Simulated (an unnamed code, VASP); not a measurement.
# Two plane-wave programs on NaAl2O3

```xyz
6
Lattice="3.5190 0.0000 0.0000 0.0000 3.5190 0.0000 0.0000 0.0000 6.5787" Properties=species:S:1:pos:R:3 pbc="T T T"
Na    1.7595    1.7595    3.3952
Al    1.7595    1.7595    0.4242
Al    0.0000    0.0000    5.4713
O     0.0000    0.0000    3.7932
O     0.0000    1.7595    6.2727
O     1.7595    0.0000    6.2727
```

Alike in both runs: task single point; functional PBE; k mesh 6 × 6 × 4; occupations gaussian, width 0.1 eV; collinear spin.

|  | VASP | unnamed code |
| --- | --- | --- |
| version | VASP 6.6.1 | unnamed code |
| potentials or method | VASP PAW PBE potentials, release 64 (Na_pv, Al, O) | scalar-relativistic, plane waves, PAW |
| plane-wave cutoff (eV) | 600 | 420 |
| valence electrons in the cell | 31 | 33 |

The unnamed code gave:

* gap on the k mesh at the Fermi level (eV): none
* pressure (GPa): 2.8
* traceless stress, the component that is largest in VASP (GPa): 3.47
* rms of the force components (eV/Å): 0.092
* net moment per atom (μB): 0.16
* size of the moment on the site where the two differ most (μB): 0.09

Question: What did VASP give for the same quantities?

Answer: gap on the k mesh at the Fermi level (eV): none; pressure (GPa): 2.7; traceless stress, the component that is largest in VASP (GPa): 3.63; rms of the force components (eV/Å): 0.114; net moment per atom (μB): 0.16; size of the moment on the site where the two differ most (μB): 0.18.

Site moments also hang on the region over which each program counts them. Atom by atom the forces differ by 0.025 eV/Å (rms over components). A gap of «none» marks a metal or a gap that the smearing closes. VASP's potentials hold 31 valence electrons a cell and the unnamed code's 33, so a difference there can come from the potentials and not from the codes.

Cost of the runs:

|  | VASP | unnamed code |
| --- | --- | --- |
| wall time | not given | 43 s |
| run on | 1 core | 1 thread |
| processor | virtual AMD Turin | Arm Neoverse N1 |
| launch command | `mpirun -np 1 vasp_std > vasp.out` | `dft run input.yaml --threads 1 --pin off --max-ram 2560MiB --backend cpu --events-out ev --progress --plain --runs-dir out` |

Each time is that of a single run on a shared host, so it is rough. A time includes anything else that the run computed. The unnamed code was a development build. These times show the scale of the cost.
